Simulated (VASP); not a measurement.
Runs of VASP 6.6.1 on Cs. The structure is that of space group Fm-3m (No. 225), or close to it. The cells are those of the table. This isn't the form of Cs at room conditions, which is bcc.

| task | cell | gap on the mesh (eV) | pressure (GPa) |
| --- | --- | --- | --- |
| relaxation of cell and atoms | relaxed to 3 GPa from a = 4.337 Å, angles 60.0°, 1 atom | none | 3.0 |
| single point | a = 5.062 Å, angles 60.0°, 1 atom | none | 0.5 |
| single point | a = 5.357 Å, angles 60.0°, 1 atom | none | (a) |
| relaxation of cell and atoms | relaxed to 4 GPa from a = 4.337 Å, angles 60.0°, 1 atom | none | 4.0 |
| single point | a = 4.337 Å, angles 60.0°, 1 atom | none | 3.0 |
| single point | a = 4.527 Å, angles 60.0°, 1 atom | none | 2.0 |

Alike in all rows: level PBEsol; potentials or basis VASP PAW PBE potentials, release 64 (Cs_sv); no spin polarisation; k mesh 12 × 12 × 12; cutoff (eV) 500; smearing gaussian 0.1 eV.

Task: Fill in the values left out.

Result: (a) 0.0.

Caveats: the PAW data sets were made with another functional, which shifts forces and pressure a little; spin-orbit coupling is left out, which moves the levels of the heavy elements; the cell is relaxed towards a set pressure, so the run minimises the enthalpy, not the energy (at least some runs).

A k mesh can miss the band edges, and the runs leave out spin-orbit coupling on Cs.

A gap of «none» marks levels without a gap at the run's occupations.

Wall time of the runs: PBEsol single point (4 runs), 11 to 28 s each; PBEsol cell relaxation (2 runs), 12 to 27 s each. They ran on one MPI rank of Intel Xeon 8481C. Launch command: `mpirun -np 1 vasp_std > vasp.out`. Each time covers all that its run computed. The hosts were shared, so the times are rough.
